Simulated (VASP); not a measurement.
# GaN (Cm) in VASP: a series of runs

Runs on GaN. Level: PBE. Tasks: single point.

Everything below comes from runs of VASP 6.6.1. Logs are shortened: lines on timing, memory, paths and dates and some standing lists are left out, and cuts for length are marked.

**1. The cell of the first run**

The structure is monoclinic, space group Cm (No. 8). Conventional cell: a = 5.574 Å, b = 3.218 Å, c = 5.243 Å, α = 90.00°, β = 90.00°, γ = 90.00°. Ga (site symmetry m) has 4 N at 1.90 to 1.97 Å within 2.5 Å. Within 2.5 Å of Ga (site symmetry m) lie 4 N at 1.89 to 2.27 Å. N (site symmetry m) has 4 Ga at 1.89 to 2.27 Å within 2.5 Å. N (site symmetry m) has 4 Ga at 1.97 to 1.98 Å within 2.6 Å.

**2. Single point, PBE (atom 3 (N) moved -0.300 Å towards its neighbour atom 2 (Ga) at 1.967 Å)**

INCAR

```
  PREC = Accurate
  ENCUT = 520
  EDIFF = 1E-6
  ISMEAR = 0
  SIGMA = 0.05
  LREAL = F
  LASPH = T
  NELM = 60
  ALGO = Normal
  ISIF = 2
  LWAVE = F
  LCHARG = F
  GGA = PE
  NBANDS = 26
```

KPOINTS

```
regular mesh
0
Gamma
  12 12 6
```

POSCAR

```
GaN
1.0
    3.2184289164      0.0000000000      0.0000000000
   -1.6092144582      2.7872412019      0.0000000000
    0.0000000000      0.0000000000      5.2430304702
Ga N
2 2
Direct
    0.3333333333      0.6666666667      0.9991316875
    0.6666666667      0.3333333333      0.4991316875
    0.4349933839      0.7174966920      0.3570718711
    0.6666666667      0.3333333333      0.8758683125
```

Potentials or basis: VASP PAW PBE potentials, release 64 (Ga_d, N).

Command:

```sh
$ cat potpaw_PBE.64/Ga_d/POTCAR potpaw_PBE.64/N/POTCAR > POTCAR
$ mpirun -np 1 vasp_std > vasp.out
```

OUTCAR:

```text
PREC = Accurate
   ENCUT = 520
   EDIFF = 1E-6
   ISMEAR = 0
   LREAL = F
   LASPH = T
   NELM = 60
   ISIF = 2
   GGA = PE

 ion  position               nearest neighbor table
   1  0.333  0.667  0.999-   3 1.90   4 1.97   4 1.97   4 1.97
   2  0.667  0.333  0.499-   3 1.89   3 1.89   4 1.98   3 2.27
   3  0.435  0.717  0.357-   2 1.89   2 1.89   1 1.90   2 2.27
   4  0.667  0.333  0.876-   1 1.97   1 1.97   1 1.97   2 1.98

  LATTYP: Found a hexagonal cell.
 ALAT       =     3.2184289164
 C/A-ratio  =     1.6290651763

  Lattice vectors:

 A1 = (   3.2184289164,   0.0000000000,   0.0000000000)
 A2 = (  -1.6092144582,   2.7872412019,   0.0000000000)
 A3 = (   0.0000000000,   0.0000000000,   5.2430304702)

Analysis of symmetry for initial positions (statically):
=====================================================================
 Subroutine PRICEL returns:
 Original cell was already a primitive cell.

 Routine SETGRP: Setting up the symmetry group for a
 hexagonal supercell.

 Subroutine GETGRP returns: Found  2 space group operations
 (whereof  2 operations were pure point group operations)
 out of a pool of 24 trial point group operations.

The static configuration has the point symmetry C_1h.

Analysis of symmetry for dynamics (positions and initial velocities):
=====================================================================
 Subroutine PRICEL returns:
 Original cell was already a primitive cell.

 Routine SETGRP: Setting up the symmetry group for a
 hexagonal supercell.

 Subroutine GETGRP returns: Found  2 space group operations
 (whereof  2 operations were pure point group operations)
 out of a pool of 24 trial point group operations.

The dynamic configuration has the point symmetry C_1h.

 Subroutine INISYM returns: Found  2 space group operations
 (whereof  2 operations are pure point group operations),
 and found     1 'primitive' translations

----------------------------------------------------------------------------------------

                                     Primitive cell

  volume of cell :      47.0328

  direct lattice vectors                    reciprocal lattice vectors
     3.218428916  0.000000000  0.000000000     0.310710606  0.179388852  0.000000000
    -1.609214458  2.787241202  0.000000000     0.000000000  0.358777704  0.000000000
     0.000000000  0.000000000  5.243030470     0.000000000  0.000000000  0.190729389

  length of vectors
     3.218428916  3.218428916  5.243030470     0.358777704  0.358777704  0.190729389

  position of ions in fractional coordinates (direct lattice)
     0.333333333  0.666666667  0.999131687
     0.666666667  0.333333333  0.499131687
     0.434993384  0.717496692  0.357071871
     0.666666667  0.333333333  0.875868313

  ion indices of the primitive-cell ions
   primitive index   ion index
                 1           1
                 2           2
                 3           3
                 4           4

----------------------------------------------------------------------------------------

 KPOINTS: regular mesh

Automatic generation of k-mesh.
 Grid dimensions read from file:
 generate k-points for:   12   12    6

 Generating k-lattice:

  Cartesian coordinates                     Fractional coordinates (reciprocal lattice)
     0.025892551  0.014949071  0.000000000     0.083333333 -0.000000000  0.000000000
     0.000000000  0.029898142  0.000000000     0.000000000  0.083333333  0.000000000
     0.000000000  0.000000000  0.031788232     0.000000000  0.000000000  0.166666667

  Length of vectors
     0.029898142  0.029898142  0.031788232

  Shift w.r.t. Gamma in fractional coordinates (k-lattice)
     0.000000000  0.000000000  0.000000000

 Subroutine IBZKPT returns following result:
 ===========================================

 Found    242 irreducible k-points:

 Following reciprocal coordinates:
            Coordinates               Weight
  0.000000  0.000000  0.000000      1.000000
  0.083333  0.000000  0.000000      2.000000
  0.000000  0.083333  0.000000      4.000000
  0.166667  0.000000  0.000000      2.000000
  0.000000  0.166667  0.000000      4.000000
  0.250000  0.000000  0.000000      2.000000
[... 16 lines left out ...]
 -0.083333  0.416667  0.000000      4.000000
 -0.416667  0.333333  0.000000      4.000000
 [... further k-points ...]
   k-points           NKPTS =    242   k-points in BZ     NKDIM =    242   number of bands    NBANDS=     26
   number of dos      NEDOS =    301   number of ions     NIONS =      4
   total plane-waves  NPLWV =  23040
   dimension x,y,z NGX =    24 NGY =   24 NGZ =   40
   dimension x,y,z NGXF=    48 NGYF=   48 NGZF=   80
   ions per type =               2   2
   NGX,Y,Z   is equivalent  to a cutoff of  12.40, 12.40, 12.68 a.u.
   NGXF,Y,Z  is equivalent  to a cutoff of  24.79, 24.79, 25.37 a.u.
 SYSTEM =  unknown system
   PREC   = accura    normal or accurate (medium, high low for compatibility)
   ISTART =      0    job   : 0-new  1-cont  2-samecut
   ICHARG =      2    charge: 1-file 2-atom 10-const
   ISPIN  =      1    spin polarized calculation?
   LNONCOLLINEAR =      F non collinear calculations
   LSORBIT =      F    spin-orbit coupling
   LASPH  =      T    aspherical Exc in radial PAW
   ENCUT  =  520.0 eV  38.22 Ry    6.18 a.u.   5.98  5.98  9.75*2*pi/ulx,y,z
   NELM   =     60;   NELMIN=  2; NELMDL= -5     # of ELM steps
   EDIFF  = 0.1E-05   stopping-criterion for ELM
   LREAL  =      F    real-space projection
   EDIFFG = 0.1E-04   stopping-criterion for IOM
   NSW    =      0    number of steps for IOM
   IBRION =     -1    ionic relax: 0-MD 1-quasi-New 2-CG
   NFREE  =      0    steps in history (QN), initial steepest desc. (CG)
   ISIF   =      2    stress and relaxation
   ISYM   =      2    0-nonsym 1-usesym 2-fastsym
   POTIM  = 0.5000    time-step for ionic-motion
   TEBEG  =    0.0;   TEEND  =   0.0 temperature during run
   PSTRESS=    0.0 pullay stress
   NELECT =      36.0000    total number of electrons
   NUPDOWN=      -1.0000    fix difference up-down
   EMIN   =  10.00;   EMAX   =-10.00  energy-range for DOS
   EFERMI =   0.00;   METHOD = LEGACY
   ISMEAR =     0;   SIGMA  =   0.05  broadening in eV -4-tet -1-fermi 0-gaus
   EFERMI_NEDOS =   21; number of points for ismear=-14 and -15
   IALGO  =     38    algorithm
   IMIX   =      4    mixing-type and parameters
     AMIX     =   0.40;   BMIX     =  1.00
     AMIX_MAG =   1.60;   BMIX_MAG =  1.00
  volume/ion in A,a.u.               =      11.76        79.35
  Fermi-wavevector in a.u.,A,eV,Ry     =   1.497529  2.829920 30.512351  2.242595
  Thomas-Fermi vector in A             =   2.609406
   LORBIT       =      0    0 simple, 1 ext, 2 COOP (PROOUT), +10 PAW based schemes
   GGA     = PE    functional components
   LHFCALC =     F    Hartree Fock is set to
   AEXX    =    0.0000 exact exchange contribution
   IVDW    =     0    specifies the selected vdW correction
   LEPSILON=     F    determine dielectric tensor
   LRPA    =     F    only Hartree local field effects (RPA)
 non-spin polarized calculation
 Gauss-broadening in eV      SIGMA  =   0.05
  energy-cutoff  :      520.00
  volume of cell :       47.03
 maximum number of plane-waves:      1290
   NGX = 11   NGY = 11   NGZ = 19

 number of electron      35.9999956 magnetization

 Free energy of the ion-electron system (eV)
  ---------------------------------------------------
  ext. energy  EPLUGINS =         0.00000000
  ---------------------------------------------------
  free energy    TOTEN  =       -23.96771664 eV

  energy without entropy =      -23.96771664  energy(sigma->0) =      -23.96771664

 E-fermi :   5.5049     XC(G=0): -11.5206

 val. band max:        5.2323284811   @ k =   0.0000   0.0000   0.0000
 cond. band min:       6.6686410711   @ k =   0.0000   0.0000   0.0000
 fundamental gap:      1.4363125900
 Fermi energy:         5.5049479823

 k-point     1 :       0.0000    0.0000    0.0000
  band No.  band energies     occupation
      1     -10.8193      2.00000
      2      -9.9516      2.00000
      3      -8.5119      2.00000
      4      -8.4803      2.00000
      5      -8.4151      2.00000
      6      -8.3507      2.00000
[... 18 lines left out ...]
     25      16.0781      0.00000
     26      17.7192      0.00000

 k-point     2 :       0.0833    0.0000    0.0000
  band No.  band energies     occupation
      1     -10.7606      2.00000
      2      -9.9379      2.00000
      3      -8.5054      2.00000
      4      -8.4736      2.00000
      5      -8.4043      2.00000
      6      -8.3414      2.00000
[... 18 lines left out ...]
     25      15.9468      0.00000
     26      17.6911      0.00000

 k-point     3 :       0.0000    0.0833    0.0000
  band No.  band energies     occupation
      1     -10.7545      2.00000
      2      -9.9361      2.00000
      3      -8.5109      2.00000
      4      -8.4667      2.00000
      5      -8.4004      2.00000
      6      -8.3412      2.00000
[... 18 lines left out ...]
     25      16.2125      0.00000
     26      17.3900      0.00000

 k-point     4 :       0.1667    0.0000    0.0000
  band No.  band energies     occupation
      1     -10.6026      2.00000
      2      -9.9036      2.00000
      3      -8.4890      2.00000
      4      -8.4566      2.00000
      5      -8.3832      2.00000
      6      -8.3187      2.00000
[... 18 lines left out ...]
     25      16.0326      0.00000
     26      17.5750      0.00000

 k-point     5 :       0.0000    0.1667    0.0000
  band No.  band energies     occupation
      1     -10.5783      2.00000
      2      -9.8980      2.00000
      3      -8.4950      2.00000
      4      -8.4378      2.00000
      5      -8.3751      2.00000
      6      -8.3266      2.00000
[... 18 lines left out ...]
     25      16.5262      0.00000
     26      16.9703      0.00000

 k-point     6 :       0.2500    0.0000    0.0000
  band No.  band energies     occupation
      1     -10.3983      2.00000
      2      -9.8640      2.00000
      3      -8.4713      2.00000
      4      -8.4365      2.00000
      5      -8.3718      2.00000
      6      -8.2936      2.00000
[... 427 lines left out ...]
 k-point    21 :      -0.3333    0.2500    0.0000
  band No.  band energies     occupation
      1     -10.2251      2.00000
      2      -9.8359      2.00000
      3      -8.4593      2.00000
      4      -8.4016      2.00000
      5      -8.3518      2.00000
      6      -8.3089      2.00000
[... 18 lines left out ...]
     25      16.4082      0.00000
     26      17.8866      0.00000

 k-point    22 :       0.3333    0.0833    0.0000
  band No.  band energies     occupation
      1     -10.1306      2.00000
      2      -9.8166      2.00000
      3      -8.4656      2.00000
      4      -8.4140      2.00000
      5      -8.3635      2.00000
      6      -8.2727      2.00000
[... 18 lines left out ...]
     25      16.4502      0.00000
     26      18.3645      0.00000

 k-point    23 :      -0.0833    0.4167    0.0000
  band No.  band energies     occupation
      1     -10.0433      2.00000
      2      -9.8149      2.00000
      3      -8.4386      2.00000
      4      -8.3954      2.00000
      5      -8.3222      2.00000
      6      -8.2755      2.00000
[... 18 lines left out ...]
     25      16.7902      0.00000
     26      17.9134      0.00000

 k-point    24 :      -0.4167    0.3333    0.0000
  band No.  band energies     occupation
      1     -10.0575      2.00000
      2      -9.8127      2.00000
      3      -8.4402      2.00000
      4      -8.4066      2.00000
      5      -8.3204      2.00000
      6      -8.2922      2.00000
[... 18 lines left out ...]
     25      16.4421      0.00000
     26      18.3049      0.00000

 [... further k-points ...]
[... 5 lines left out ...]
  --------------------------------------------------------------------------------------
  -------------------------------------------------------------------------------------
  Total       -0.1396194      1.2516436      1.2274053     -1.2048691      0.3189681      0.5524732
  in kB       -4.7561484     42.6373700     41.8116897    -41.0439909     10.8656808     18.8200568
  external PRESSURE =      26.5643037 kB  Pullay stress =       0.0000000 kB

 VOLUME and BASIS-vectors are now :
 -----------------------------------------------------------------------------
  energy-cutoff  :      520.00
  volume of cell :       47.03
      direct lattice vectors                 reciprocal lattice vectors
     3.218428916  0.000000000  0.000000000     0.310710606  0.179388852  0.000000000
    -1.609214458  2.787241202  0.000000000     0.000000000  0.358777704  0.000000000
     0.000000000  0.000000000  5.243030470     0.000000000  0.000000000  0.190729389

 POSITION                                       TOTAL-FORCE (eV/Angst)
 -----------------------------------------------------------------------------------
     -0.00000      1.85816      5.23848         0.142956      0.082536     -0.577504
      1.60921      0.92908      2.61696         1.124634      0.649307      0.122590
      0.24539      1.99984      1.87214        -1.386011     -0.800214      0.998701
      1.60921      0.92908      4.59220         0.118422      0.068371     -0.543787
 -----------------------------------------------------------------------------------
    total drift:                                0.000192      0.000107     -0.000967

  FREE ENERGIE OF THE ION-ELECTRON SYSTEM (eV)
  ---------------------------------------------------
  free  energy   TOTEN  =       -23.9677166448 eV

  energy  without entropy=      -23.9677166448  energy(sigma->0) =      -23.96771664
```

Run time: 1.9 min. Hardware: 1 thread of Intel Xeon Platinum 8488C (Sapphire Rapids), shared host; peak memory 0.34 GiB.

Results:

```
Free energy            : -23.9677 eV
Pressure               : 2.7 GPa
Largest force          : 1.886 eV/Å
Band gap on the k mesh : 1.44 eV, direct
```

Forces on the atoms (eV/Å):
```
Ga   0.143  0.083 -0.578
Ga   1.125  0.649  0.123
N   -1.386 -0.800  0.999
N    0.118  0.068 -0.544
```

Caveat: the cell differs from its parent crystal (atom 3 (N) moved -0.300 Å towards its neighbour atom 2 (Ga) at 1.967 Å); forces of over 1 eV/Å act on the atoms, so gaps and moduli don't describe the material at rest.

**3. Single point, PBE (atom 3 (N) moved -0.180 Å towards its neighbour atom 2 (Ga) at 1.967 Å)**

INCAR

```
PREC = Accurate
ENCUT = 520
EDIFF = 1E-7
ISMEAR = 0
SIGMA = 0.05
LREAL = F
LASPH = T
NELM = 100
ALGO = Normal
ISIF = 2
LWAVE = F
LCHARG = F
GGA = PE
NBANDS = 26
```

KPOINTS

```
Automatic mesh
0
Gamma
  12 12 6
```

POSCAR, as its differences from that of step 2:

```diff
@@ -10,3 +10,3 @@
     0.6666666667      0.3333333333      0.4991316875
-    0.4349933839      0.7174966920      0.3570718711
+    0.3943293637      0.6971646818      0.3645904477
     0.6666666667      0.3333333333      0.8758683125
```

Potentials or basis: VASP PAW PBE potentials, release 64 (Ga_d, N).

Command:

```sh
$ cat potpaw_PBE.64/Ga_d/POTCAR potpaw_PBE.64/N/POTCAR > POTCAR
$ mpirun -np 1 vasp_std > vasp.out
```

Run time: 2.3 min. Hardware: 1 thread of Intel Xeon Platinum 8488C (Sapphire Rapids), shared host; peak memory 0.34 GiB.

The run converged. Its results:

```yaml
Free_energy: -24.1718 eV
Pressure: 1.2 GPa
Largest_force: 1.514 eV/Å
Band_gap_on_the_k_mesh: 1.55 eV, direct
```

Forces in eV/Å, atoms in the order of the input:
```
Ga   0.115  0.066 -0.362
Ga   0.963  0.556 -0.025
N   -1.155 -0.667  0.718
N    0.077  0.045 -0.331
```

Stress tensor (GPa, compression positive):
```
-1.10 -3.00  1.50
-3.00  2.37  0.87
 1.50  0.87  2.39
```

Levels at points of the mesh, in eV from the valence-band top:
```
           k point  band 15  band 16  band 17  band 18  band 19  band 20  band 21  band 22
(0.00, 0.00, 0.00)    -0.93    -0.28    -0.19     0.00     1.55     4.00     8.68     9.58
(0.50, 0.00, 0.00)    -4.43    -2.86    -1.98    -1.11     4.77     5.02     5.16     8.14
(0.00, 0.50, 0.00)    -4.20    -2.70    -2.51    -0.97     4.83     5.24     6.08     8.15
(0.00, 0.00, 0.50)    -0.98    -0.70    -0.66    -0.26     3.88     3.91     7.87     8.53
(0.50, 0.00, 0.50)    -2.19    -2.13    -2.12    -2.01     4.26     4.38     7.08     7.24
(0.00, 0.50, 0.50)    -2.22    -2.05    -1.93    -1.57     3.94     4.06     7.30     7.77
```

Caveat: the cell differs from its parent crystal (atom 3 (N) moved -0.180 Å towards its neighbour atom 2 (Ga) at 1.967 Å); forces of over 1 eV/Å act on the atoms, so gaps and moduli don't describe the material at rest.
